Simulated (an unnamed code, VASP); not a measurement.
**YbOs3 in VASP and in the unnamed code**

INCAR

```
SYSTEM = YbOs3
PREC     = Accurate       ! precision mode
ENCUT    = 520            ! plane-wave cutoff, eV
EDIFF    = 1E-6           ! SCF threshold, eV
ISMEAR   = 0              ! smearing method
SIGMA    = 0.05           ! smearing width, eV
LREAL    = .FALSE.        ! projectors in reciprocal space
LASPH    = .TRUE.         ! aspherical terms in the spheres
NELM     = 100            ! most SCF steps
ALGO     = Normal         ! electronic algorithm
ISIF     = 2              ! what is computed and relaxed
LWAVE    = .FALSE.        ! write WAVECAR
LCHARG   = .FALSE.        ! write CHGCAR
GGA      = PS             ! functional
IVDW     = 13             ! dispersion correction
NBANDS   = 32             ! bands
```

KPOINTS

```
regular mesh
0
G
  8 8 8
  0 0 0
```

Contents of POSCAR:

```
YbOs3
1.0
    3.9629009699      0.0000000000      0.0000000000
    0.0000000000      3.9629009699      0.0000000000
    0.0000000000      0.0000000000      3.9629009699
Yb Os
1 3
Direct
    0.0000000000      0.0000000000      0.0000000000
    0.0000000000      0.5000000000      0.5000000000
    0.5000000000      0.5000000000      0.0000000000
    0.5000000000      0.0000000000      0.5000000000
```

Input for the unnamed code:

```yaml
crystal:
  lattice:
    - [3.9629009699, 0.0, 0.0]
    - [0.0, 3.9629009699, 0.0]
    - [0.0, 0.0, 3.9629009699]
  atoms:
    - { symbol: Yb, position: [0.0, 0.0, 0.0] }
    - { symbol: Os, position: [0.0, 0.5, 0.5] }
    - { symbol: Os, position: [0.5, 0.5, 0.0] }
    - { symbol: Os, position: [0.5, 0.0, 0.5] }
basis:
  ecutwfc: 420
  ecutrho_ratio: 4
kpoints:
  mp_grid: { grid: [8, 8, 8] }
hamiltonian:
  xc: pbesol
  dispersion: d4
scf:
  occupations: { method: gaussian, width: 0.05 }
  convergence: { dr2_threshold: 1.0e-11 }
output:
  forces: true
  stress: true
```

Alike in both runs: task single point; functional PBEsol; dispersion D4; k mesh 8 × 8 × 8; occupations gaussian, width 0.05 eV; no spin polarisation.

|  | VASP | unnamed code |
| --- | --- | --- |
| version | VASP 6.6.1 | unnamed code |
| potentials or method | VASP PAW PBE potentials, release 64 (Yb, Os) | scalar-relativistic, plane waves, PAW |
| plane-wave cutoff (eV) | 520 | 420 |
| valence electrons in the cell | 48 | 72 |

|  | VASP | unnamed code | unnamed code less VASP |
| --- | --- | --- | --- |
| pressure (GPa) | -2.9 | -3.5 | -0.60 |

VASP's potentials were made for PBE, not for PBEsol. VASP's potentials hold 48 valence electrons a cell and the unnamed code's 72, so a difference there can come from the potentials and not from the codes.

Spin-orbit coupling is off throughout.

Cost of the runs:

|  | VASP | unnamed code |
| --- | --- | --- |
| wall time | not given | 4 s |
| run on | 1 core | 4 threads |
| processor | Intel Xeon 6975P-C (Granite Rapids) | not recorded |
| launch command | `mpirun -np 1 vasp_std > vasp.out` | `dft run input.yaml --threads 4 --pin off --max-ram 4096MiB --backend cpu --events-out ev --progress --plain --runs-dir out` |

Each run was timed once on a shared host, so it is rough. A run may also have computed things that aren't shown. The unnamed code was a development build. These times show the scale of the cost.
